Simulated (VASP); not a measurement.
A run of VASP 6.6.1 is set up as follows.

The input INCAR:

```
SYSTEM = Ti
PREC = Accurate ; ENCUT = 500
EDIFF = 1E-6 ; ISMEAR = -1
SIGMA = 0.05 ; LREAL = .False.
LASPH = .True. ; NELM = 120
ALGO = Normal ; ISIF = 2
LWAVE = .False. ; LCHARG = .False.
GGA = PE ; NBANDS = 12
GGA_COMPAT = .False.
```

File KPOINTS:

```
regular mesh
0
Gamma
  11 11 11
  0 0 0
```

File POSCAR:

```
Ti
1.0
   -1.6625945817      1.6625945817      1.6625945817
    1.6625945817     -1.6625945817      1.6625945817
    1.6625945817      1.6625945817     -1.6625945817
Ti
1
Direct
    0.0000000000      0.0000000000      0.0000000000
```

Potentials or basis: VASP PAW PBE potentials, release 64 (Ti_sv).

Run with:

```sh
$ cat potpaw_PBE.64/Ti_sv/POTCAR > POTCAR
$ mpirun -np 1 vasp_std > vasp.out
```

(1) What does it give for the band gap on the k mesh?

(2) Predict the pressure.

## Answers

(1) zero (bands 6 and 7 overlap by 1.50 eV).

(2) -6.3 GPa.

Caveat: the cell stands under tension.

The PBE single point behind this took 8.9 s on one MPI rank of Intel Xeon Platinum 8488C (Sapphire Rapids). The host was shared, so the time is rough.
